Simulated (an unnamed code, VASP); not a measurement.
GaP: VASP beside the unnamed code

POSCAR

```
GaP
1.0
    0.0000000000      2.6982450000      2.6982450000
    2.6982450000      0.0000000000      2.6982450000
    2.6982450000      2.6982450000      0.0000000000
Ga P
1 1
Direct
    0.0000000000      0.0000000000      0.0000000000
    0.2500000000      0.2500000000      0.2500000000
```

Contents of INCAR.step1:

```
ALGO = Normal
EDIFF = 1E-5
EDIFFG = -0.01
ENCUT = 500
GGA = PE
GGA_COMPAT = False
IBRION = 2
ISMEAR = 0
LASPH = True
LCHARG = False
LREAL = False
LWAVE = True
NELM = 120
NELMIN = 4
NSW = 100
PREC = Accurate
SIGMA = 0.02
```

Contents of INCAR.step2:

```
ALGO = Normal
EDIFF = 1E-7
EDIFFG = -0.002
ENCUT = 500
GGA_COMPAT = False
IBRION = 2
ISIF = 2
ISMEAR = 0
ISTART = 1
LASPH = True
LCHARG = False
LMIXTAU = True
LREAL = False
LWAVE = False
METAGGA = R2SCAN
NELM = 120
NELMIN = 4
NSW = 60
PREC = Accurate
SIGMA = 0.02
```

KPOINTS

```
k-points
0
Gamma
  8 8 8
```

Input for the unnamed code:

```yaml
crystal:
  lattice:
    - [0.0, 2.698245, 2.698245]
    - [2.698245, 0.0, 2.698245]
    - [2.698245, 2.698245, 0.0]
  atoms:
    - { symbol: Ga, position: [0.0, 0.0, 0.0] }
    - { symbol: P, position: [0.25, 0.25, 0.25] }
basis:
  ecutwfc: 500
kpoints:
  mp_grid: { grid: [8, 8, 8] }
hamiltonian:
  xc: r2scan
  pseudopotentials: { kind: paw }
scf:
  occupations: { method: gaussian, width: 0.02 }
output:
  forces: true
  stress: true
  eigenvalues: true
  write_density: true
  write_potential: true
  elf: true
  volumetric_format: npy
relax:
  adjacent_minimum: "off"
  f_tol: 0.002
  max_steps: 40
```

Change from the starting cell: strained cell.

Alike in both runs: task relaxation of the atoms; functional r2SCAN; k mesh 8 × 8 × 8; occupations gaussian, width 0.02 eV; no spin polarisation.

|  | VASP | unnamed code |
| --- | --- | --- |
| version | VASP 6.6.1 | unnamed code |
| potentials or method | VASP PAW PBE potentials, release 64 (Ga_d, P) | scalar-relativistic, plane waves, PAW |
| plane-wave cutoff (eV) | 500 | 500 |
| valence electrons in the cell | 18 | 18 |

```csv
,VASP,unnamed code,unnamed code less VASP
"gap on the k mesh at the Fermi level, each at its own relaxed structure (eV)",1.85,1.85,-0.005
```

VASP's potentials were made for PBE, not for r2SCAN. The unnamed code's warnings: stress scf threshold loose.

Noted on VASP's run: the relaxation stopped at its first step, so nothing moved.

Run times:

|  | VASP | unnamed code |
| --- | --- | --- |
| wall time | not given | 3.1 s |
| run on | 1 core | 4 threads |
| processor | Intel Xeon Platinum 8259CL (Skylake/Cascade Lake) | AMD EPYC 7R43 (Zen 3) |
| launch command | `mpirun -np 1 vasp_std > vasp.out` | `dft run input.yaml --threads 4 --pin off --max-ram 8192MiB --backend cpu --events-out ev --progress --plain --runs-dir out` |

Each time is that of a single run on a shared host, so it is rough. The unnamed code's time covers its whole relaxation. The unnamed code was a development build. These times show the scale of the cost.
